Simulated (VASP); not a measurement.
Crystal: LiTlS2.

```
CELL_PARAMETERS angstrom
4.10861 0.00000 0.00000
0.00000 4.10861 0.00000
0.00000 0.00000 5.75654
ATOMIC_POSITIONS crystal
Li 0.00000 0.00000 0.00000
S 0.00000 0.50000 0.22960
S 0.50000 0.00000 0.77040
Tl 0.50000 0.50000 0.50000
```

```yaml
Program: VASP 6.6.1
Task: relaxation of cell and atoms
Functional: LDA
Potentials_or_basis: VASP PAW LDA potentials, release 64 (Li_sv, S, Tl_d)
Cutoff: 600 eV
k_mesh: 6 × 6 × 4
Occupations: fermi-dirac, width 0.02 eV
Spin: no spin polarisation
```

At the start: pressure -3.6 GPa; volume 24.29 Å³/atom.

Problem. How do energy, volume and symmetry change on relaxing?

Solution. Over 9 steps the energy falls by 23.9 meV/atom and the volume is 22.19 Å³/atom (-8.6 %); space group P-4m2 (No. 115, to 0.1 Å) before and after.

Step by step:
| step | energy change (eV) | largest force (eV/Å) | pressure (GPa) | volume (Å³) |
| --- | --- | --- | --- | --- |
| 1 | 0.0000 | 0.2249 | -3.62 | 97.17 |
| 2 | -0.0861 | 0.2612 | 0.25 | 89.66 |
| 3 | -0.0867 | 0.2181 | -0.11 | 90.21 |
| 4 | -0.0907 | 0.1521 | -0.08 | 89.83 |
| 5 | -0.0940 | 0.0259 | 0.01 | 88.83 |
| 6 | -0.0942 | 0.0085 | 0.00 | 89.02 |
| 7 | -0.0946 | 0.0075 | 0.00 | 88.99 |
| 8 | -0.0952 | 0.0051 | -0.01 | 88.92 |
| 9 | -0.0957 | 0.0020 | -0.01 | 88.78 |

Final structure:
```
Li S Tl
1.0
     4.01151    0.00000    0.00000
     0.00000    4.01151    0.00000
     0.00000    0.00000    5.51666
Li S Tl
1 2 1
Direct
  0.00000 0.00000 0.00000
  0.00000 0.50000 0.22385
  0.50000 0.00000 0.77615
  0.50000 0.50000 0.50000
```

Caveat: the cutoff is under 1.25 times the usual one of these potentials, so pressure, stress and relaxed cells hold a basis-set (Pulay) error.

The LDA cell relaxation behind this (4 atoms in its input) took 3.7 min (wall time) on one MPI rank of Intel Xeon 8481C. Command: `mpirun -np 1 vasp_std > vasp.out`. The host was shared, so the time is rough.
